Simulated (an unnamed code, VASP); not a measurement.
# P5C in VASP and in the unnamed code

```
P C
1.0
     5.46503    0.00000    0.00000
    -2.73252    4.73285    0.00000
     0.00000    0.00000    3.03434
P C
5 1
Direct
  0.00000 0.70913 0.00000
  0.70913 0.00000 0.00000
  0.29087 0.29087 0.00000
  0.66667 0.33333 0.50000
  0.33333 0.66667 0.50000
  0.00000 0.00000 0.50000
```

Change from the starting cell: species swapped into the LiMg5 type (P-62m, No. 189).

Alike in both runs: functional PBE; k mesh 12 × 12 × 12; occupations gaussian, width 0.1 eV; no spin polarisation.

The unnamed code relaxed the structure, and its values are those at the end. VASP's run is a single point on that final structure, the one shown.

|  | VASP | unnamed code |
| --- | --- | --- |
| version | VASP 6.6.1 | unnamed code |
| potentials or method | VASP PAW PBE potentials, release 64 (P, C) | scalar-relativistic, plane waves, PAW |
| plane-wave cutoff (eV) | 520 | 420 |
| valence electrons in the cell | 29 | 29 |

The unnamed code gave:

- gap on the k mesh at the Fermi level (eV): none
- pressure (GPa): 0.0

Problem. Which values does VASP return?

Solution. gap on the k mesh at the Fermi level (eV): none; pressure (GPa): -0.2.

A gap of «none» marks a metal or a gap that the smearing closes. The functional is the same, so the differences come from potentials, cutoffs and numerics.

How long it took:

|  | VASP | unnamed code |
| --- | --- | --- |
| wall time | not given | 154 s |
| run on | 1 core | 1 thread |
| processor | Intel Xeon 8259CL | Arm Neoverse V1 |
| launch command | `mpirun -np 1 vasp_std > vasp.out` | `dft run input.yaml --threads 1 --pin off --max-ram 2560MiB --backend cpu --events-out ev --progress --plain --runs-dir out` |

Each run was timed once on a host shared with other jobs, which can slow it. The unnamed code's time covers its whole relaxation, of 6 steps. The unnamed code was a development build. These times show the scale of the cost.
